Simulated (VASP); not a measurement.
# RaSi (Cmcm) in VASP: further runs

RaSi is run at these levels: r2SCAN, PBE; tasks: single point.

Everything below comes from runs of VASP 6.6.1. Logs are shortened: lines on timing, memory, paths and dates and some standing lists are left out, and cuts for length are marked.

## Step 1: The cell of the first run

It takes space group Cmcm (No. 63, orthorhombic). Conventional cell: a = 5.246 Å, b = 12.653 Å, c = 4.269 Å, α = 90.00°, β = 90.00°, γ = 90.00°. Within 4.7 Å of Ra (site symmetry m2m) lie 7 Si at 3.54 to 3.88 Å and 8 Ra at 4.10 to 4.40 Å. Within 3.4 Å of Si (site symmetry m2m) lie 2 Si at 2.55 Å.

## Step 2: Single point, r2SCAN (35.42 Å³/atom)

The input, POSCAR:

```
RaSi
1.0
    2.6231839194     -6.3263889992      0.0000000000
    2.6231839194      6.3263889992      0.0000000000
    0.0000000000      0.0000000000      4.2686882674
Ra Si
2 2
Direct
    0.8614778538      0.1385221462      0.2500000000
    0.1385221462      0.8614778538      0.7500000000
    0.5552100761      0.4447899239      0.2500000000
    0.4447899239      0.5552100761      0.7500000000
```

The input, INCAR.step1:

```
  PREC = Accurate
  ENCUT = 520
  ISMEAR = 0
  SIGMA = 0.05
  LREAL = False
  LASPH = True
  NELM = 100
  NBANDS = 22
  GGA = PE
  ALGO = Normal
  EDIFF = 1E-4
  LWAVE = True
  LCHARG = False
```

The input, INCAR.step2:

```
  PREC = Accurate
  ENCUT = 520
  EDIFF = 1E-6
  ISMEAR = 0
  SIGMA = 0.05
  LREAL = False
  LASPH = True
  NELM = 100
  ALGO = Normal
  ISIF = 2
  LWAVE = False
  LCHARG = False
  METAGGA = R2SCAN
  LMIXTAU = True
  NBANDS = 22
  ISTART = 1
```

The input, KPOINTS:

```
Automatic mesh
0
Gamma
  8 8 8
```

Potentials or basis: VASP PAW PBE potentials, release 64 (Ra_sv, Si).

Started as:

```
$ cat potpaw_PBE.64/Ra_sv/POTCAR potpaw_PBE.64/Si/POTCAR > POTCAR
$ cp INCAR.step1 INCAR
$ mpirun -np 1 vasp_std > vasp.out
$ cp INCAR.step2 INCAR
$ mpirun -np 1 vasp_std > vasp.out
```

OUTCAR:

```text
PREC = Accurate
   ENCUT = 520
   EDIFF = 1E-6
   ISMEAR = 0
   LREAL = False
   LASPH = True
   NELM = 100
   ISIF = 2
   METAGGA = R2SCAN
   ISTART = 1

 ion  position               nearest neighbor table
   1  0.861  0.139  0.250-
   2  0.139  0.861  0.750-
   3  0.555  0.445  0.250-   4 2.55   4 2.55
   4  0.445  0.555  0.750-   3 2.55   3 2.55

  LATTYP: Found a base centered orthorhombic cell.
 ALAT       =     5.2463678388
 B/A-ratio  =     2.4117214780
 C/A-ratio  =     0.8136463928

  Lattice vectors:

 A1 = (   2.6231839194,  -6.3263889992,   0.0000000000)
 A2 = (   2.6231839194,   6.3263889992,   0.0000000000)
 A3 = (   0.0000000000,   0.0000000000,   4.2686882674)

Analysis of symmetry for initial positions (statically):
=====================================================================
 Subroutine PRICEL returns:
 Original cell was already a primitive cell.

 Routine SETGRP: Setting up the symmetry group for a
 base centered orthorhombic supercell.

 Subroutine GETGRP returns: Found  8 space group operations
 (whereof  4 operations were pure point group operations)
 out of a pool of  8 trial point group operations.

The static configuration has the point symmetry C_2h.
 The point group associated with its full space group is D_2h.

Analysis of symmetry for dynamics (positions and initial velocities):
=====================================================================
 Subroutine PRICEL returns:
 Original cell was already a primitive cell.

 Routine SETGRP: Setting up the symmetry group for a
 base centered orthorhombic supercell.

 Subroutine GETGRP returns: Found  8 space group operations
 (whereof  4 operations were pure point group operations)
 out of a pool of  8 trial point group operations.

The dynamic configuration has the point symmetry C_2h.
 The point group associated with its full space group is D_2h.

 Subroutine INISYM returns: Found  8 space group operations
 (whereof  4 operations are pure point group operations),
 and found     1 'primitive' translations

----------------------------------------------------------------------------------------

                                     Primitive cell

  volume of cell :     141.6802

  direct lattice vectors                    reciprocal lattice vectors
     2.623183919 -6.326388999  0.000000000     0.190608061 -0.079034027  0.000000000
     2.623183919  6.326388999  0.000000000     0.190608061  0.079034027  0.000000000
     0.000000000  0.000000000  4.268688267     0.000000000  0.000000000  0.234264003

  length of vectors
     6.848670794  6.848670794  4.268688267     0.206343913  0.206343913  0.234264003

  position of ions in fractional coordinates (direct lattice)
     0.861477854  0.138522146  0.250000000
     0.138522146  0.861477854  0.750000000
     0.555210076  0.444789924  0.250000000
     0.444789924  0.555210076  0.750000000

  ion indices of the primitive-cell ions
   primitive index   ion index
                 1           1
                 2           2
                 3           3
                 4           4

----------------------------------------------------------------------------------------

 KPOINTS: Automatic mesh

Automatic generation of k-mesh.
 Grid dimensions read from file:
 generate k-points for:    8    8    8

 Generating k-lattice:

  Cartesian coordinates                     Fractional coordinates (reciprocal lattice)
     0.023826008 -0.009879253  0.000000000     0.125000000  0.000000000  0.000000000
     0.023826008  0.009879253  0.000000000     0.000000000  0.125000000  0.000000000
     0.000000000  0.000000000  0.029283000     0.000000000  0.000000000  0.125000000

  Length of vectors
     0.025792989  0.025792989  0.029283000

  Shift w.r.t. Gamma in fractional coordinates (k-lattice)
     0.000000000  0.000000000  0.000000000

 Subroutine IBZKPT returns following result:
 ===========================================

 Found    105 irreducible k-points:

 Following reciprocal coordinates:
            Coordinates               Weight
  0.000000  0.000000  0.000000      1.000000
  0.125000  0.000000  0.000000      4.000000
  0.250000  0.000000  0.000000      4.000000
  0.375000  0.000000  0.000000      4.000000
  0.500000  0.000000  0.000000      2.000000
  0.125000  0.125000  0.000000      2.000000
[... 16 lines left out ...]
  0.125000  0.000000  0.125000      8.000000
  0.250000  0.000000  0.125000      8.000000
 [... further k-points ...]
   k-points           NKPTS =    105   k-points in BZ     NKDIM =    105   number of bands    NBANDS=     22
   number of dos      NEDOS =    301   number of ions     NIONS =      4
   total plane-waves  NPLWV =  93312
   dimension x,y,z NGX =    54 NGY =   54 NGZ =   32
   dimension x,y,z NGXF=   108 NGYF=  108 NGZF=   64
   ions per type =               2   2
   NGX,Y,Z   is equivalent  to a cutoff of  13.11, 13.11, 12.46 a.u.
   NGXF,Y,Z  is equivalent  to a cutoff of  26.22, 26.22, 24.93 a.u.
 SYSTEM =  unknown system
   PREC   = accura    normal or accurate (medium, high low for compatibility)
   ISTART =      1    job   : 0-new  1-cont  2-samecut
   ICHARG =      0    charge: 1-file 2-atom 10-const
   ISPIN  =      1    spin polarized calculation?
   LNONCOLLINEAR =      F non collinear calculations
   LSORBIT =      F    spin-orbit coupling
   LASPH  =      T    aspherical Exc in radial PAW
   ENCUT  =  520.0 eV  38.22 Ry    6.18 a.u.  12.73 12.73  7.94*2*pi/ulx,y,z
   NELM   =    100;   NELMIN=  2; NELMDL=  0     # of ELM steps
   EDIFF  = 0.1E-05   stopping-criterion for ELM
   LREAL  =      F    real-space projection
   EDIFFG = 0.1E-04   stopping-criterion for IOM
   NSW    =      0    number of steps for IOM
   IBRION =     -1    ionic relax: 0-MD 1-quasi-New 2-CG
   NFREE  =      0    steps in history (QN), initial steepest desc. (CG)
   ISIF   =      2    stress and relaxation
   ISYM   =      2    0-nonsym 1-usesym 2-fastsym
   POTIM  = 0.5000    time-step for ionic-motion
   TEBEG  =    0.0;   TEEND  =   0.0 temperature during run
   PSTRESS=    0.0 pullay stress
   NELECT =      28.0000    total number of electrons
   NUPDOWN=      -1.0000    fix difference up-down
   EMIN   =  10.00;   EMAX   =-10.00  energy-range for DOS
[... 5 lines left out ...]
     AMIX     =   0.40;   BMIX     =  1.00
     AMIX_MAG =   1.60;   BMIX_MAG =  1.00
  volume/ion in A,a.u.               =      35.42       239.03
  Fermi-wavevector in a.u.,A,eV,Ry     =   0.953582  1.802008 12.372018  0.909318
  Thomas-Fermi vector in A             =   2.082250
   LORBIT       =      0    0 simple, 1 ext, 2 COOP (PROOUT), +10 PAW based schemes
   METAGGA = R2SCAN    functional components
   LHFCALC =     F    Hartree Fock is set to
   AEXX    =    0.0000 exact exchange contribution
   IVDW    =     0    specifies the selected vdW correction
   LEPSILON=     F    determine dielectric tensor
   LRPA    =     F    only Hartree local field effects (RPA)
 non-spin polarized calculation
 Gauss-broadening in eV      SIGMA  =   0.05
  energy-cutoff  :      520.00
  volume of cell :      141.68
 maximum number of plane-waves:      3840
 NGX is ok and might be reduce to    54
   NGX = 25   NGY = 25   NGZ = 15

 number of electron      28.0000001 magnetization

 Free energy of the ion-electron system (eV)
  ---------------------------------------------------
  ext. energy  EPLUGINS =         0.00000000
  ---------------------------------------------------
  free energy    TOTEN  =      -147.84817061 eV

  energy without entropy =     -147.84679639  energy(sigma->0) =     -147.84748350

 E-fermi :   4.9423     XC(G=0):  -9.2882

 val. band max:        4.8809620311   @ k =   0.0000   0.0000   0.3750
 cond. band min:       4.9504415602   @ k =  -0.3750   0.3750   0.1250
 fundamental gap:      0.0694795291
 Fermi energy:         4.9422594107

 k-point     1 :       0.0000    0.0000    0.0000
  band No.  band energies     occupation
      1     -26.4647      2.00000
      2     -26.3891      2.00000
      3      -8.4454      2.00000
      4      -7.9115      2.00000
      5      -7.7942      2.00000
      6      -7.7190      2.00000
[... 14 lines left out ...]
     21       8.0982      0.00000
     22       8.6586      0.00000

 k-point     2 :       0.1250    0.0000    0.0000
  band No.  band energies     occupation
      1     -26.4624      2.00000
      2     -26.3909      2.00000
      3      -8.4231      2.00000
      4      -7.9660      2.00000
      5      -7.8485      2.00000
      6      -7.7083      2.00000
[... 14 lines left out ...]
     21       8.2595      0.00000
     22       8.4801      0.00000

 k-point     3 :       0.2500    0.0000    0.0000
  band No.  band energies     occupation
      1     -26.4562      2.00000
      2     -26.3957      2.00000
      3      -8.3785      2.00000
      4      -8.1387      2.00000
      5      -7.8898      2.00000
      6      -7.6798      2.00000
[... 14 lines left out ...]
     21       7.9965      0.00000
     22       8.6055      0.00000

 k-point     4 :       0.3750    0.0000    0.0000
  band No.  band energies     occupation
      1     -26.4487      2.00000
      2     -26.4018      2.00000
      3      -8.3545      2.00000
      4      -8.3067      2.00000
      5      -7.8590      2.00000
      6      -7.6456      2.00000
[... 14 lines left out ...]
     21       8.0915      0.00000
     22       8.4746      0.00000

 k-point     5 :       0.5000    0.0000    0.0000
  band No.  band energies     occupation
      1     -26.4450      2.00000
      2     -26.4050      2.00000
      3      -8.3734      2.00000
      4      -8.3500      2.00000
      5      -7.8216      2.00000
      6      -7.6281      2.00000
[... 417 lines left out ...]
 k-point    22 :       0.0000    0.0000    0.1250
  band No.  band energies     occupation
      1     -26.4580      2.00000
      2     -26.3881      2.00000
      3      -8.4028      2.00000
      4      -7.8922      2.00000
      5      -7.8169      2.00000
      6      -7.7830      2.00000
[... 14 lines left out ...]
     21       8.6263      0.00000
     22       8.7486      0.00000

 k-point    23 :       0.1250    0.0000    0.1250
  band No.  band energies     occupation
      1     -26.4559      2.00000
      2     -26.3897      2.00000
      3      -8.3833      2.00000
      4      -7.9488      2.00000
      5      -7.8420      2.00000
      6      -7.7996      2.00000
[... 14 lines left out ...]
     21       8.3840      0.00000
     22       9.1135      0.00000

 k-point    24 :       0.2500    0.0000    0.1250
  band No.  band energies     occupation
      1     -26.4501      2.00000
      2     -26.3942      2.00000
      3      -8.3431      2.00000
      4      -8.1160      2.00000
      5      -7.8926      2.00000
      6      -7.7624      2.00000
[... 14 lines left out ...]
     21       8.6410      0.00000
     22       8.7760      0.00000

 [... further k-points ...]

------------------------ aborting loop because EDIFF is reached ----------------------------------------

  FORCE on cell =-STRESS in cart. coord.  units (eV):
  Direction    XX          YY          ZZ          XY          YZ          ZX
  --------------------------------------------------------------------------------------
  -------------------------------------------------------------------------------------
  Total       -1.0126356     -0.9468504     -1.0309549      0.0000000      0.0000000      0.0000000
  in kB      -11.4512980    -10.7073715    -11.6584596      0.0000000      0.0000000      0.0000000
  external PRESSURE =     -11.2723764 kB  Pullay stress =       0.0000000 kB

 VOLUME and BASIS-vectors are now :
 -----------------------------------------------------------------------------
  energy-cutoff  :      520.00
  volume of cell :      141.68
      direct lattice vectors                 reciprocal lattice vectors
     2.623183919 -6.326388999  0.000000000     0.190608061 -0.079034027  0.000000000
     2.623183919  6.326388999  0.000000000     0.190608061  0.079034027  0.000000000
     0.000000000  0.000000000  4.268688267     0.000000000  0.000000000  0.234264003

 POSITION                                       TOTAL-FORCE (eV/Angst)
 -----------------------------------------------------------------------------------
      2.62318     -4.57370      1.06717         0.000000      0.004330      0.000000
      2.62318      4.57370      3.20152         0.000000     -0.004330     -0.000000
      2.62318     -0.69856      1.06717         0.000000      0.006837     -0.000000
      2.62318      0.69856      3.20152         0.000000     -0.006837     -0.000000
 -----------------------------------------------------------------------------------
    total drift:                                0.000000      0.000000      0.000000

  FREE ENERGIE OF THE ION-ELECTRON SYSTEM (eV)
  ---------------------------------------------------
  free  energy   TOTEN  =      -147.8481706141 eV

  energy  without entropy=     -147.8467963917  energy(sigma->0) =     -147.84748350
```

Wall time 18 min (1 thread of Intel Xeon Platinum 8488C (Sapphire Rapids), shared host); peak memory 0.57 GiB.

What came out:

```
Free energy            : -147.8482 eV
Pressure               : -1.1 GPa
Largest force          : 0.007 eV/Å
Band gap on the k mesh : zero (bands 14 and 15 overlap by 0.28 eV)
```

Forces in eV/Å, atoms in the order of the input:
```
Ra   0.000  0.004  0.000
Ra   0.000 -0.004  0.000
Si   0.000  0.007  0.000
Si   0.000 -0.007  0.000
```

Caveat: the PAW data sets were made with another functional, which shifts forces and pressure a little; spin-orbit coupling is left out, which moves the levels of the heavy elements.

## Step 3: Single point, r2SCAN

This run uses another cell than the first one, of 34.06 Å³/atom.

The input, POSCAR:

```
RaSi
1.0
    2.5984095154     -6.2221936271      0.0000000000
    2.5984095154      6.2221936271      0.0000000000
    0.0000000000      0.0000000000      4.2130306173
Ra Si
2 2
Direct
    0.8591903657      0.1408096343      0.2500000000
    0.1408096343      0.8591903657      0.7500000000
    0.5557333811      0.4442666189      0.2500000000
    0.4442666189      0.5557333811      0.7500000000
```

The input, INCAR.step1:

```
ALGO     = Normal         # electronic algorithm
EDIFF    = 1E-4           # SCF threshold, eV
ENCUT    = 520            # plane-wave cutoff, eV
GGA      = PE             # functional
ISMEAR   = 0              # smearing method
LASPH    = True           # aspherical terms in the spheres
LCHARG   = False          # write CHGCAR
LREAL    = False          # projectors in reciprocal space
LWAVE    = True           # write WAVECAR
NBANDS   = 22             # bands
NELM     = 100            # most SCF steps
PREC     = Accurate       # precision mode
SIGMA    = 0.05           # smearing width, eV
```

The input, INCAR.step2:

```
ALGO     = Normal         # electronic algorithm
EDIFF    = 1E-7           # SCF threshold, eV
ENCUT    = 520            # plane-wave cutoff, eV
ISIF     = 2              # what is computed and relaxed
ISMEAR   = 0              # smearing method
ISTART   = 1            
LASPH    = True           # aspherical terms in the spheres
LCHARG   = True           # write CHGCAR
LELF     = True           # ELF
LMIXTAU  = True         
LREAL    = False          # projectors in reciprocal space
LVHAR    = True         
LWAVE    = False          # write WAVECAR
METAGGA  = R2SCAN         # meta-GGA
NBANDS   = 22             # bands
NELM     = 100            # most SCF steps
PREC     = Accurate       # precision mode
SIGMA    = 0.05           # smearing width, eV
```

The input, KPOINTS:

```
k-points
0
Gamma
  8 8 8
```

Potentials or basis: VASP PAW PBE potentials, release 64 (Ra_sv, Si).

Started as:

```
$ cat potpaw_PBE.64/Ra_sv/POTCAR potpaw_PBE.64/Si/POTCAR > POTCAR
$ cp INCAR.step1 INCAR
$ mpirun -np 1 vasp_std > vasp.out
$ cp INCAR.step2 INCAR
$ mpirun -np 1 vasp_std > vasp.out
```

Run time: 20 min. Hardware: 1 thread of Intel Xeon Platinum 8375C at 2.90GHz (Ice Lake), shared host; peak memory 0.54 GiB.

Results (log left out):

```
Free energy            : -147.8675 eV
Pressure               : 0.0 GPa
Band gap on the k mesh : zero (bands 14 and 15 overlap by 0.30 eV)
```

Stress tensor (GPa, compression positive):
```
 0.05  0.00  0.00
 0.00 -0.05  0.00
 0.00  0.00 -0.01
```

Levels at points of the mesh, in eV from the Fermi level:
```
           k point  band 11  band 12  band 13  band 14  band 15  band 16  band 17  band 18
(0.00, 0.00, 0.00)    -2.18    -2.12    -1.90    -0.67     1.31     1.45     1.70     3.07
(0.50, 0.00, 0.00)    -3.17    -2.45    -1.48    -0.91     0.68     1.16     1.81     2.57
(0.50, 0.50, 0.00)    -2.20    -2.14    -1.39    -0.54    -0.23     1.36     1.47     2.32
(0.00, 0.00, 0.50)    -2.38    -2.38    -1.85    -1.85     0.34     0.34     3.00     3.00
(0.50, 0.00, 0.50)    -2.48    -2.48    -1.20    -1.20     1.11     1.11     3.15     3.15
(0.50, 0.50, 0.50)    -2.64    -2.64    -1.50    -1.50     0.88     0.88     1.39     1.39
```

Caveat: the PAW data sets were made with another functional, which shifts forces and pressure a little; spin-orbit coupling is left out, which moves the levels of the heavy elements.

## Step 4: Single point, PBE

This run uses another cell than the first one, of 39.45 Å³/atom.

The input, INCAR:

```
PREC = Accurate
ENCUT = 520
EDIFF = 1E-6
ISMEAR = 0
SIGMA = 0.05
LREAL = False
LASPH = True
NELM = 100
ALGO = Normal
ISIF = 2
LWAVE = False
LCHARG = False
GGA = PE
NBANDS = 22
```

The input, KPOINTS:

```
regular mesh
0
Gamma
  4 4 4
```

The input, POSCAR:

```
RaSi
1.0
    2.4743360224     -6.5385214209      0.0000000000
    2.4743360224      6.5385214209      0.0000000000
    0.0000000000      0.0000000000      4.8762248950
Ra Si
2 2
Direct
    0.8547500000      0.1452500000      0.2500000000
    0.1452500000      0.8547500000      0.7500000000
    0.5640000000      0.4360000000      0.2500000000
    0.4360000000      0.5640000000      0.7500000000
```

Started as:

```
$ cat potpaw_PBE.64/Ra_sv/POTCAR potpaw_PBE.64/Si/POTCAR > POTCAR
$ mpirun -np 1 vasp_std > vasp.out
```

It took 2 min on 1 thread of Intel Xeon Platinum 8375C at 2.90GHz (Ice Lake), shared host; peak memory 0.35 GiB.

The run converged. Its results:

* Free energy: -13.9160 eV
* Pressure: -3.4 GPa
* Largest force: 0.784 eV/Å
* Band gap on the k mesh: zero (bands 14 and 15 overlap by 0.43 eV)

Forces on the atoms (eV/Å):
```
Ra   0.000 -0.650  0.000
Ra   0.000  0.650  0.000
Si   0.000  0.784  0.000
Si   0.000 -0.784  0.000
```

Stress tensor (GPa, compression positive):
```
-0.76  0.00  0.00
 0.00 -4.26  0.00
 0.00  0.00 -5.21
```

Levels at points of the mesh, in eV from the Fermi level:
| k point | band 12 | band 13 | band 14 | band 15 | band 16 | band 17 |
| --- | --- | --- | --- | --- | --- | --- |
| (0.00, 0.00, 0.00) | -1.35 | -0.85 | -0.52 | 1.23 | 1.33 | 1.63 |
| (0.50, 0.00, 0.00) | -1.78 | -1.27 | -0.73 | 0.49 | 0.75 | 1.52 |
| (0.50, 0.50, 0.00) | -1.16 | -1.14 | -0.70 | 0.22 | 1.33 | 1.88 |
| (0.00, 0.00, 0.50) | -1.82 | -0.70 | -0.70 | 0.15 | 0.15 | 3.01 |
| (0.50, 0.00, 0.50) | -1.72 | -0.79 | -0.79 | 0.99 | 0.99 | 2.41 |
| (0.50, 0.50, 0.50) | -2.35 | -0.40 | -0.40 | 0.90 | 0.90 | 1.73 |

Caveat: the cell stands under tension; spin-orbit coupling is left out, which moves the levels of the heavy elements.

## Step 5: Overview

| level | cell | k mesh | gap on the mesh (eV) | pressure (GPa) | largest force (eV/Å) |
| --- | --- | --- | --- | --- | --- |
| r2SCAN | a = 6.849, b = 6.849, c = 4.269 Å, angles 90.0, 90.0, 135.0°, 4 atoms, atomic positions A | 8 × 8 × 8 | none | -1.1 | 0.01 |
| r2SCAN | a = 6.743, b = 6.743, c = 4.213 Å, angles 90.0, 90.0, 134.7°, 4 atoms, atomic positions B | 8 × 8 × 8 | none | 0.0 | - |
| PBE | a = 6.991, b = 6.991, c = 4.876 Å, angles 90.0, 90.0, 138.5°, 4 atoms, atomic positions C | 4 × 4 × 4 | none | -3.4 | 0.78 |

Alike in all rows: task single point; potentials or basis VASP PAW PBE potentials, release 64 (Ra_sv, Si); no spin polarisation; cutoff (eV) 520; smearing gaussian 0.05 eV.

Caveats: spin-orbit coupling is left out, which moves the levels of the heavy elements; the PAW data sets were made with another functional, which shifts forces and pressure a little (at least some runs); the cell stands under tension (at least some runs).

Absolute energies hang on the potentials; compare differences alone.

The gap in the log of VASP goes by the Fermi energy; the results here count the filled bands.